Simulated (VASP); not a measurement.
# Au (Pm-3m) in VASP: notebook, part 3 of 3

VASP 6.6.1. Earlier steps stand in the parts before.

### Step 5. Electric field gradients, PBE (volume scaled by 0.97)

Contents of INCAR:

```
SYSTEM = Au
  ALGO = Normal
  EDIFF = 1E-8
  ENCUT = 400
  GGA = PE
  GGA_COMPAT = .False.
  ISIF = 2
  ISMEAR = -1
  LASPH = .True.
  LCHARG = .False.
  LEFG = .True.
  LREAL = .False.
  LWAVE = .False.
  NBANDS = 12
  NELM = 120
  PREC = Accurate
  SIGMA = 0.08
```

Contents of KPOINTS:

```
k-points
0
Gamma
  12 12 12
  0 0 0
```

Contents of POSCAR:

```
Au
1.0
    2.7201229306      0.0000000000      0.0000000000
    0.0000000000      2.7201229306      0.0000000000
    0.0000000000      0.0000000000      2.7201229306
Au
1
Direct
    0.0000000000      0.0000000000      0.0000000000
```

Potentials or basis: VASP PAW PBE potentials, release 64 (Au).

On the command line:

```console
> cat potpaw_PBE.64/Au/POTCAR > POTCAR
> mpirun -np 1 vasp_std > vasp.out
```

OUTCAR:

```text
SYSTEM = Au
   EDIFF = 1E-8
   ENCUT = 400
   GGA = PE
   ISIF = 2
   ISMEAR = -1
   LASPH = .True.
   LREAL = .False.
   NELM = 120
   PREC = Accurate

 ion  position               nearest neighbor table
   1  0.000  0.000  0.000-

  LATTYP: Found a simple cubic cell.
 ALAT       =     2.7201229306

  Lattice vectors:

 A1 = (   2.7201229306,   0.0000000000,   0.0000000000)
 A2 = (   0.0000000000,   2.7201229306,   0.0000000000)
 A3 = (   0.0000000000,   0.0000000000,   2.7201229306)

[... 564 lines left out ...]
    total drift:                               -0.000000      0.000000      0.000000

  FREE ENERGIE OF THE ION-ELECTRON SYSTEM (eV)
  ---------------------------------------------------
  free  energy   TOTEN  =        -3.0179212415 eV

  energy  without entropy=       -3.0109374272  energy(sigma->0) =       -3.01442933

 Electric field gradients (V/A^2)
---------------------------------------------------------------------
 ion       V_xx      V_yy      V_zz      V_xy      V_xz      V_yz
---------------------------------------------------------------------
   1       0.000    -0.000    -0.000    -0.000    -0.000     0.000
---------------------------------------------------------------------

 Electric field gradients after diagonalization (V/A^2)
 (convention: |V_zz| > |V_xx| > |V_yy|)
----------------------------------------------------------------------
 ion       V_xx      V_yy      V_zz     asymmetry (V_yy - V_xx)/ V_zz
----------------------------------------------------------------------
   1       0.000    -0.000    -0.000       0.399
----------------------------------------------------------------------

           NMR quadrupolar parameters

 Cq : quadrupolar parameter    Cq=e*Q*V_zz/h
 eta: asymmetry parameters     (V_yy - V_xx)/ V_zz
 Q  : nuclear electric quadrupole moment in mb (millibarn)
----------------------------------------------------------------------
 ion       Cq(MHz)       eta       Q (mb)
----------------------------------------------------------------------
   1      -0.000       0.399       1.000
----------------------------------------------------------------------
```

Wall time 6.5 s (1 thread of Intel Xeon Platinum 8488C (Sapphire Rapids), shared host); peak memory 0.12 GiB.

What came out:

```
Free energy : -3.0179 eV
Pressure    : 3.3 GPa
```

Caveat: without QUAD_EFG the Cq values of the log hold for a quadrupole moment of 1 mb, not for the nuclei; spin-orbit coupling is left out, which moves the levels of the heavy elements.

### Step 6. Electric field gradients, PBE

Contents of INCAR:

```
SYSTEM = Au
PREC = Accurate
ENCUT = 400
EDIFF = 1E-8
ISMEAR = -1
SIGMA = 0.08
LREAL = .False.
LASPH = .True.
NELM = 120
ALGO = Normal
ISIF = 2
LWAVE = .False.
LCHARG = .False.
GGA = PE
LEFG = .True.
NBANDS = 12
GGA_COMPAT = .False.
```

Contents of KPOINTS:

```
regular mesh
0
Gamma
  12 12 12
  0 0 0
```

Contents of POSCAR:

```
Au
1.0
    2.7478812043      0.0000000000      0.0000000000
    0.0000000000      2.7478812043      0.0000000000
    0.0000000000      0.0000000000      2.7478812043
Au
1
Direct
    0.0000000000      0.0000000000      0.0000000000
```

Potentials or basis: VASP PAW PBE potentials, release 64 (Au).

On the command line:

```console
> cat potpaw_PBE.64/Au/POTCAR > POTCAR
> mpirun -np 1 vasp_std > vasp.out
```

OUTCAR:

```text
SYSTEM = Au
   PREC = Accurate
   ENCUT = 400
   EDIFF = 1E-8
   ISMEAR = -1
   LREAL = .False.
   LASPH = .True.
   NELM = 120
   ISIF = 2
   GGA = PE

 ion  position               nearest neighbor table
   1  0.000  0.000  0.000-

  LATTYP: Found a simple cubic cell.
 ALAT       =     2.7478812043

  Lattice vectors:

 A1 = (   2.7478812043,   0.0000000000,   0.0000000000)
 A2 = (   0.0000000000,   2.7478812043,   0.0000000000)
 A3 = (   0.0000000000,   0.0000000000,   2.7478812043)

[... 564 lines left out ...]
    total drift:                                0.000000      0.000000      0.000000

  FREE ENERGIE OF THE ION-ELECTRON SYSTEM (eV)
  ---------------------------------------------------
  free  energy   TOTEN  =        -3.0241510136 eV

  energy  without entropy=       -3.0172411498  energy(sigma->0) =       -3.02069608

 Electric field gradients (V/A^2)
---------------------------------------------------------------------
 ion       V_xx      V_yy      V_zz      V_xy      V_xz      V_yz
---------------------------------------------------------------------
   1       0.000     0.000    -0.000    -0.000     0.000    -0.000
---------------------------------------------------------------------

 Electric field gradients after diagonalization (V/A^2)
 (convention: |V_zz| > |V_xx| > |V_yy|)
----------------------------------------------------------------------
 ion       V_xx      V_yy      V_zz     asymmetry (V_yy - V_xx)/ V_zz
----------------------------------------------------------------------
   1       0.000     0.000    -0.000       0.099
----------------------------------------------------------------------

           NMR quadrupolar parameters

 Cq : quadrupolar parameter    Cq=e*Q*V_zz/h
 eta: asymmetry parameters     (V_yy - V_xx)/ V_zz
 Q  : nuclear electric quadrupole moment in mb (millibarn)
----------------------------------------------------------------------
 ion       Cq(MHz)       eta       Q (mb)
----------------------------------------------------------------------
   1      -0.000       0.099       1.000
----------------------------------------------------------------------
```

It took 6.8 s on 1 thread of Intel Xeon Platinum 8488C (Sapphire Rapids), shared host; peak memory 0.12 GiB.

Results:

| Quantity | Value |
| --- | --- |
| Free energy | -3.0242 eV |
| Pressure | -0.2 GPa |

Caveat: without QUAD_EFG the Cq values of the log hold for a quadrupole moment of 1 mb, not for the nuclei; spin-orbit coupling is left out, which moves the levels of the heavy elements.

### Step 7. Summary

| cell | cutoff (eV) | gap on the mesh (eV) | pressure (GPa) |
| --- | --- | --- | --- |
| a = 2.748 Å, 1 atom | 520 | none | -0.2 |
| a = 2.802 Å, 1 atom | 520 | none | -5.3 |
| a = 2.692 Å, 1 atom | 400 | none | 7.4 |
| a = 2.720 Å, 1 atom | 400 | none | 3.3 |
| a = 2.748 Å, 1 atom | 400 | none | -0.2 |

Alike in all rows: task electric field gradients; level PBE; potentials or basis VASP PAW PBE potentials, release 64 (Au); no spin polarisation; k mesh 12 × 12 × 12; smearing fermi-dirac 0.08 eV.

Caveats: spin-orbit coupling is left out, which moves the levels of the heavy elements.

Total energies depend on the potentials used, so only differences within one code and one set of settings carry meaning.
